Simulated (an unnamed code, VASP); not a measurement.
**Two plane-wave programs on GaSb**

```
CELL_PARAMETERS angstrom
-0.02546 3.03785 3.03785
3.03785 -0.02546 3.03785
3.03785 3.03785 -0.02546
ATOMIC_POSITIONS crystal
Ga 0.99937 0.99937 0.99937
Sb 0.25063 0.25063 0.25063
```

Change from the starting cell: strained cell.

Alike in both runs: functional PBEsol; k mesh 12 × 12 × 12; occupations gaussian, width 0.1 eV; no spin polarisation.

The unnamed code relaxed the structure, and its values are those at the end. VASP's run is a single point on that final structure, the one shown.

|  | VASP | unnamed code |
| --- | --- | --- |
| version | VASP 6.6.1 | unnamed code |
| potentials or method | VASP PAW PBE potentials, release 64 (Ga_d, Sb), cutoff 500 eV | scalar-relativistic, plane waves, PAW |
| valence electrons in the cell | 18 | 28 |

VASP gave:

- gap on the k mesh at the Fermi level (eV): 0.07
- least direct gap on the mesh (eV): 0.07
- pressure (GPa): 0.4

What did the unnamed code give for the same quantities?

gap on the k mesh at the Fermi level (eV): 0.08; least direct gap on the mesh (eV): 0.08; pressure (GPa): 0.3.

VASP's potentials were made for PBE, not for PBEsol. VASP's potentials hold 18 valence electrons a cell and the unnamed code's 28, so a difference there can come from the potentials and not from the codes. The unnamed code's warnings: stress scf threshold loose.

Neither program's run includes spin-orbit coupling.

Cost of the runs:

- unnamed code: 9.2 s of wall time on 4 threads of an Intel Xeon 6975P-C (Granite Rapids), started by `dft run input.yaml --threads 4 --pin off --max-ram 8192MiB --backend cpu --events-out ev --progress --plain --runs-dir out`.

Each time is that of a single run on a shared host, so it is rough. The unnamed code's time covers its whole relaxation, of 4 steps. The unnamed code was a development build. These times show the scale of the cost.
